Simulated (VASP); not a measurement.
## KCdN3O6: electric field gradients with PBEsol+D4

The system is KCdN3O6.

```
CELL_PARAMETERS angstrom
3.79435 2.19067 3.04283
-3.79435 2.19067 3.04283
0.00000 -4.38134 3.04283
ATOMIC_POSITIONS crystal
K 0.63960 0.63960 0.63960
Cd 0.10960 0.10960 0.10960
N 0.12450 0.17460 0.56310
N 0.56310 0.12450 0.17460
N 0.17460 0.56310 0.12450
O 0.92750 0.16420 0.68140
O 0.68140 0.92750 0.16420
O 0.16420 0.68140 0.92750
O 0.32320 0.16580 0.68460
O 0.68460 0.32320 0.16580
O 0.16580 0.68460 0.32320
```

| Item | Value |
| --- | --- |
| Program | VASP 6.6.1 |
| Task | electric field gradients |
| Functional | PBEsol |
| Dispersion | D4 |
| Potentials or basis | VASP PAW PBE potentials, release 64 (K_sv, Cd, N, O) |
| Cutoff | 520 eV |
| k mesh | 2 × 2 × 2 |
| Occupations | gaussian, width 0.05 eV |
| Spin | no spin polarisation |
| Dipole correction | no |
| Further INCAR settings | ALGO = Normal; EDIFF = 1e-08; NBANDS = 47 |

| Property | Result |
| --- | --- |
| Pressure | 2.6 GPa |
| Largest force | 1.791 eV/Å |
| Band gap on the k mesh | 2.24 eV (least direct gap 2.24 eV) |
| Largest electric field gradient by atom | K +0.6; Cd -16.4; N -104.5; O -171.4, -176.2 (each value once) V/Å² |
| Dispersion energy per atom | -0.067 eV |

Forces in eV/Å, atoms in the order of the input:
```
K    0.000  0.000 -0.077
Cd   0.000  0.000  0.043
N    0.356  1.474 -0.578
N   -1.455 -0.429 -0.578
N    1.099 -1.046 -0.578
O   -0.976 -1.478 -0.268
O    1.768 -0.107 -0.268
O   -0.791  1.584 -0.268
O    0.626 -0.109  0.857
O   -0.218  0.596  0.857
O   -0.407 -0.487  0.857
```

Stress tensor (GPa, compression positive):
```
3.12 0.00 0.00
0.00 3.12 0.00
0.00 0.00 1.51
```

Levels at points of the mesh, in eV from the valence-band top:
```csv
k point,band 32,band 33,band 34,band 35,band 36,band 37,band 38,band 39,band 40,band 41
"(0.00, 0.00, 0.00)",-1.72,-1.64,-1.64,0.00,0.00,2.37,2.37,2.46,5.06,5.63
"(0.50, 0.00, 0.00)",-1.98,-1.73,-1.67,-1.21,-0.01,2.24,2.37,2.45,4.77,6.35
"(0.50, 0.50, 0.00)",-1.95,-1.74,-1.31,-1.09,-0.89,2.25,2.40,2.45,4.38,7.32
"(0.50, 0.50, 0.50)",-2.27,-2.27,-0.89,-0.89,-0.89,2.25,2.46,2.46,3.87,7.62
```

Electric field gradients, principal values (V/Å²):
| atom | least | middle | greatest (by size) |
| --- | --- | --- | --- |
| 1 K | -0.285 | -0.285 | 0.569 |
| 2 Cd | 8.201 | 8.201 | -16.403 |
| 3 N | 35.405 | 69.142 | -104.547 |
| 4 N | 35.405 | 69.142 | -104.547 |
| 5 N | 35.405 | 69.142 | -104.547 |
| 6 O | 31.935 | 139.491 | -171.427 |
| 7 O | 31.935 | 139.491 | -171.427 |
| 8 O | 31.935 | 139.491 | -171.427 |
| 9 O | 35.704 | 140.492 | -176.196 |
| 10 O | 35.704 | 140.492 | -176.196 |
| 11 O | 35.704 | 140.492 | -176.196 |

Wall time 49 s on 1 thread of Intel(R) Xeon(R) Processor (Emerald Rapids) (shared host), peak memory 0.25 GiB.

Caveat: the k points lie up to 0.59 Å⁻¹ apart; the standard files for N, O and F lose accuracy on very short bonds; without QUAD_EFG the Cq values of the log hold for a quadrupole moment of 1 mb, not for the nuclei; the PAW data sets were made with another functional, which shifts forces and pressure a little. PBEsol gaps usually lie below the measured ones, often by a third to a half.
